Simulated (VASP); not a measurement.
A run of VASP 6.6.1:

File POSCAR:

```
Ba2NF
1.0
    2.0108220000      1.1609490000      6.6751030000
   -2.0108220000      1.1609490000      6.6751030000
    0.0000000000     -2.3218980000      6.6751030000
Ba N F
2 1 1
Direct
    0.7576400000      0.7576400000      0.7576400000
    0.2373663193      0.2373663193      0.2373663193
    0.5000000000      0.5000000000      0.5000000000
    0.0000000000      0.0000000000      0.0000000000
```

Contents of INCAR.step1:

```
PREC = Accurate ; ENCUT = 520
ISMEAR = 0 ; SIGMA = 0.01
LREAL = F ; LASPH = T
NELM = 80 ; NBANDS = 24
GGA = PE ; ALGO = Normal
EDIFF = 1E-4 ; LWAVE = T
LCHARG = F
```

INCAR.step2

```
PREC = Accurate ; ENCUT = 520
EDIFF = 1E-7 ; ISMEAR = 0
SIGMA = 0.01 ; LREAL = F
LASPH = T ; NELM = 80
ALGO = Normal ; ISIF = 2
LWAVE = F ; LCHARG = F
METAGGA = R2SCAN ; LMIXTAU = T
IVDW = 12 ; VDW_S6 = 1.0
VDW_S8 = 0.78981345 ; VDW_A1 = 0.49484001
VDW_A2 = 5.73083694 ; NBANDS = 24
ISTART = 1
```

The input KPOINTS:

```
regular mesh
0
Gamma
  6 6 6
```

Potentials or basis: VASP PAW PBE potentials, release 64 (Ba_sv, N, F).

Command:

```console
$ cat potpaw_PBE.64/Ba_sv/POTCAR potpaw_PBE.64/N/POTCAR potpaw_PBE.64/F/POTCAR > POTCAR
$ cp INCAR.step1 INCAR
$ mpirun -np 1 vasp_std > vasp.out
$ cp INCAR.step2 INCAR
$ mpirun -np 1 vasp_std > vasp.out
```

Hardware: 1 thread of Intel(R) Xeon(R) Platinum 8488C (Sapphire Rapids) (shared host).

Task: How long does it take, and how much memory?

Result: It took 14 min on 1 thread of Intel(R) Xeon(R) Platinum 8488C (Sapphire Rapids), on a shared host, peak memory 0.48 GiB. Counts: k points 32.
